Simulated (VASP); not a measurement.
# CrRhF6 (R-3) in VASP: single point with r2SCAN+U

Aim: the single point of CrRhF6 with r2SCAN+U.

Everything below comes from runs of VASP 6.6.1. Logs are shortened: lines on timing, memory, paths and dates and some standing lists are left out, and cuts for length are marked.

### 1 The cell of the first run

Symmetry: R-3, No. 148, trigonal system. The conventional cell has a = 4.985 Å, b = 4.985 Å, c = 14.165 Å, α = 90.00°, β = 90.00°, γ = 120.00°. Within 2.8 Å of Cr (site symmetry -3) lie 6 F at 2.15 Å. Within 2.5 Å of Rh (site symmetry -3) lie 6 F at 1.90 Å. F (site symmetry 1) has 1 Rh at 1.90 Å and 1 Cr at 2.15 Å within 2.5 Å.

### 2 Single point, r2SCAN+U

Input file POSCAR:

```
CrRhF6
1.0
    4.9849505400      0.0000000000      0.0000000000
   -2.4924752700      4.3170976000      0.0000000000
    0.0000000000     -2.8780617200      4.7217517800
Cr Rh F
1 1 6
Direct
    0.0000000000      0.0000000000      0.0000000000
    0.5000000000      0.0000000000      0.5000000000
    0.2743000000      0.1651000000      0.7361000000
    0.5710000000      0.8453000000      0.7361000000
    0.8908000000      0.4618000000      0.7361000000
    0.7257000000      0.8349000000      0.2639000000
    0.4290000000      0.1547000000      0.2639000000
    0.1092000000      0.5382000000      0.2639000000
```

Input file INCAR.step1:

```
PREC = Accurate
ENCUT = 520
ISMEAR = -5
SIGMA = 0.1
LREAL = F
LASPH = T
NELM = 150
LMAXMIX = 4
LDAU = T
LDAUTYPE = 1
LDAUL = 2 -1 -1
LDAUU = 3.34 0 0
LDAUJ = 0.42 0 0
NBANDS = 44
GGA = PE
ALGO = Normal
EDIFF = 1E-4
LWAVE = T
LCHARG = F
```

Input file INCAR.step2:

```
PREC = Accurate
ENCUT = 520
EDIFF = 1E-7
ISMEAR = -1
SIGMA = 0.1
LREAL = F
LASPH = T
NELM = 150
ALGO = Normal
ISIF = 2
LWAVE = F
LCHARG = F
LMAXMIX = 4
LDAU = T
LDAUTYPE = 1
LDAUL = 2 -1 -1
LDAUU = 3.34 0 0
LDAUJ = 0.42 0 0
LDAUPRINT = 1
METAGGA = R2SCAN
LMIXTAU = T
LORBIT = 11
NBANDS = 44
ISTART = 1
```

Input file KPOINTS:

```
regular mesh
0
Gamma
  5 5 5
```

Potentials or basis: VASP PAW PBE potentials, release 64 (Cr_pv, Rh_pv, F).

Run with:

```sh
$ cat potpaw_PBE.64/Cr_pv/POTCAR potpaw_PBE.64/Rh_pv/POTCAR potpaw_PBE.64/F/POTCAR > POTCAR
$ cp INCAR.step1 INCAR
$ mpirun -np 1 vasp_std > vasp.out
$ cp INCAR.step2 INCAR
$ mpirun -np 1 vasp_std > vasp.out
```

OUTCAR:

```text
PREC = Accurate
   ENCUT = 520
   EDIFF = 1E-7
   ISMEAR = -1
   LREAL = F
   LASPH = T
   NELM = 150
   ISIF = 2
   METAGGA = R2SCAN
   LORBIT = 11
   ISTART = 1

 ion  position               nearest neighbor table
   1  0.000  0.000  0.000-   4 2.15   7 2.15   6 2.15   3 2.15   8 2.15   5 2.15
   2  0.500  0.000  0.500-   3 1.90   6 1.90   4 1.90   7 1.90   5 1.90   8 1.90
   3  0.274  0.165  0.736-   2 1.90   1 2.15
   4  0.571  0.845  0.736-   2 1.90   1 2.15
   5  0.891  0.462  0.736-   2 1.90   1 2.15
   6  0.726  0.835  0.264-   2 1.90   1 2.15
   7  0.429  0.155  0.264-   2 1.90   1 2.15
   8  0.109  0.538  0.264-   2 1.90   1 2.15

  LATTYP: Found a trigonal (rhomboedric) cell.
 ALAT       =     5.5297539851
 COS(alpha) =     0.5936684580

  Lattice vectors:

 A1 = (  -0.0000000000,  -2.8780617200,   4.7217517800)
 A2 = (   2.4924752700,   1.4390358800,   4.7217517800)
 A3 = (  -2.4924752700,   1.4390358800,   4.7217517800)

Analysis of symmetry for initial positions (statically):
=====================================================================
 Subroutine PRICEL returns:
 Original cell was already a primitive cell.

 Routine SETGRP: Setting up the symmetry group for a
 trigonal (rhombohedral) supercell.

 Subroutine GETGRP returns: Found  6 space group operations
 (whereof  6 operations were pure point group operations)
 out of a pool of 12 trial point group operations.

The static configuration has the point symmetry S_6 .

Analysis of symmetry for dynamics (positions and initial velocities):
=====================================================================
 Subroutine PRICEL returns:
 Original cell was already a primitive cell.

 Routine SETGRP: Setting up the symmetry group for a
 trigonal (rhombohedral) supercell.

 Subroutine GETGRP returns: Found  6 space group operations
 (whereof  6 operations were pure point group operations)
 out of a pool of 12 trial point group operations.

The dynamic configuration has the point symmetry S_6 .

 Subroutine INISYM returns: Found  6 space group operations
[... 174 lines left out ...]
  o =  0.0927  v =  0.0000  0.0000  0.0000  0.0000  0.0000  0.5251 -0.2681 -0.0000 -0.5564 -0.5856      0.0000  0.0000  0.0000  0.0000  0.0000  0.0000  0.0000  0.0000  0.0000  0.0000
  o =  0.0927  v =  0.0000  0.0000  0.0000  0.0000  0.0000  0.5856 -0.5563  0.0000  0.2681  0.5251      0.0000  0.0000  0.0000  0.0000  0.0000  0.0000  0.0000  0.0000  0.0000  0.0000
  o =  0.0927  v =  0.5856 -0.5563  0.0000  0.2681  0.5251  0.0000  0.0000  0.0000  0.0000  0.0000      0.0000  0.0000  0.0000  0.0000  0.0000  0.0000  0.0000  0.0000  0.0000  0.0000
  o =  0.8467  v =  0.0000  0.0000  0.0000  0.0000  0.0000  0.1580  0.4048  0.0000 -0.6743  0.5970      0.0000  0.0000  0.0000  0.0000  0.0000  0.0000  0.0000  0.0000  0.0000  0.0000
  o =  0.8467  v =  0.1580  0.4048  0.0000 -0.6743  0.5970  0.0000  0.0000  0.0000  0.0000  0.0000      0.0000  0.0000  0.0000  0.0000  0.0000  0.0000  0.0000  0.0000  0.0000  0.0000
  o =  0.8467  v =  0.0000  0.0000  0.0000  0.0000  0.0000 -0.5970 -0.6743  0.0000 -0.4048  0.1580      0.0000  0.0000  0.0000  0.0000  0.0000  0.0000  0.0000  0.0000  0.0000  0.0000
  o =  0.8467  v = -0.5970 -0.6743  0.0000 -0.4048  0.1580  0.0000  0.0000  0.0000  0.0000  0.0000      0.0000  0.0000  0.0000  0.0000  0.0000  0.0000  0.0000  0.0000  0.0000  0.0000

 number of electron      68.9999987 magnetization

 Free energy of the ion-electron system (eV)
  ---------------------------------------------------
  ext. energy  EPLUGINS =         0.00000000
  ---------------------------------------------------
  free energy    TOTEN  =       -70.50109298 eV

  energy without entropy =      -70.28041610  energy(sigma->0) =      -70.39075454

 E-fermi :   1.0617     XC(G=0): -10.5062

 val. band max:        1.0584956922   @ k =   0.0000   0.4000   0.2000
 cond. band min:       1.0692955756   @ k =   0.0000   0.0000   0.0000
 fundamental gap:      0.0107998834
 Fermi energy:         1.0616806456

 k-point     1 :       0.0000    0.0000    0.0000
  band No.  band energies     occupation
      1     -47.5283      2.00000
      2     -47.4495      2.00000
      3     -47.4495      2.00000
      4     -43.5307      2.00000
      5     -43.1774      2.00000
      6     -43.1773      2.00000
[... 1070 lines left out ...]
     43       9.8428      0.00000
     44      12.5064      0.00000

------------------------ aborting loop because EDIFF is reached ----------------------------------------

  FORCE on cell =-STRESS in cart. coord.  units (eV):
  Direction    XX          YY          ZZ          XY          YZ          ZX
  --------------------------------------------------------------------------------------
  -------------------------------------------------------------------------------------
  Total       -1.5604926     -1.5604954     -2.2115418      0.0001177     -0.0000016     -0.0000000
  in kB      -24.6046071    -24.6046504    -34.8698323      0.0018559     -0.0000247     -0.0000000
  external PRESSURE =     -28.0263632 kB  Pullay stress =       0.0000000 kB

 VOLUME and BASIS-vectors are now :
 -----------------------------------------------------------------------------
  energy-cutoff  :      520.00
  volume of cell :      101.61
      direct lattice vectors                 reciprocal lattice vectors
     4.984950540  0.000000000  0.000000000     0.200603796  0.115818554  0.070595186
    -2.492475270  4.317097600  0.000000000     0.000000000  0.231637107  0.141190372
     0.000000000 -2.878061720  4.721751780     0.000000000  0.000000000  0.211785805

 POSITION                                       TOTAL-FORCE (eV/Angst)
 -----------------------------------------------------------------------------------
      0.00000      0.00000      0.00000        -0.000000     -0.000000     -0.000000
      2.49248     -1.43903      2.36088        -0.000000     -0.000000     -0.000000
      0.95586     -1.40579      3.47568        -1.391129     -0.846404      1.336285
      0.73952      1.53070      3.47568         1.428572     -0.781550      1.336285
      3.28957     -0.12491      3.47568        -0.037443      1.627958      1.336285
      1.53661      2.84482      1.24607         1.391129      0.846404     -1.336285
      1.75296     -0.09167      1.24607        -1.428572      0.781550     -1.336285
     -0.79709      1.56394      1.24607         0.037443     -1.627958     -1.336285
 -----------------------------------------------------------------------------------
    total drift:                               -0.000000     -0.000000     -0.000000

  FREE ENERGIE OF THE ION-ELECTRON SYSTEM (eV)
  ---------------------------------------------------
  free  energy   TOTEN  =       -70.5010929755 eV

  energy  without entropy=      -70.2804160951  energy(sigma->0) =      -70.39075454

 total charge

# of ion       s       p       d       tot
------------------------------------------
    1        0.188   6.122   3.811  10.121
    2        0.356   6.380   6.848  13.584
    3        1.742   4.362   0.000   6.104
    4        1.742   4.362   0.000   6.104
    5        1.742   4.362   0.000   6.104
    6        1.742   4.362   0.000   6.104
    7        1.742   4.362   0.000   6.104
    8        1.742   4.362   0.000   6.104
--------------------------------------------------
tot         10.996  38.673  10.659  60.328
```

Wall time 4.8 min (1 thread of Intel Xeon 6975P-C (Granite Rapids), shared host); peak memory 0.32 GiB.

Results:

```yaml
Free_energy: -70.5011 eV
Pressure: -2.8 GPa
Largest_force: 2.106 eV/Å
Band_gap_on_the_k_mesh: zero (an odd number of electrons rules out a gap without spin polarisation)
Valence_electrons_inside_the_program's_atomic_spheres: Cr 10.12; Rh 13.58; F 6.10
```

Forces in eV/Å, atoms in the order of the input:
```
Cr   0.000  0.000  0.000
Rh   0.000  0.000  0.000
F   -1.391 -0.846  1.336
F    1.429 -0.782  1.336
F   -0.037  1.628  1.336
F    1.391  0.846 -1.336
F   -1.429  0.782 -1.336
F    0.037 -1.628 -1.336
```

Stress tensor (GPa, compression positive):
```
-2.46  0.00  0.00
 0.00 -2.46  0.00
 0.00  0.00 -3.49
```

Eigenvalues of the final occupation matrices:
```tsv
site	spin	trace	eigenvalues
site 1 d	1	1.91	0.04 0.09 0.09 0.85 0.85
site 1 d	2	1.91	0.04 0.09 0.09 0.85 0.85
```

Caveat: the PAW data sets were made with another functional, which shifts forces and pressure a little; an odd number of electrons without spin polarisation forces a metal; a magnetic or distorted state may lie lower; the run has no spin polarisation; U without spin polarisation on a metal has little footing. Spin polarisation is off, so any magnetic state and its effect on volume and gap are missing.
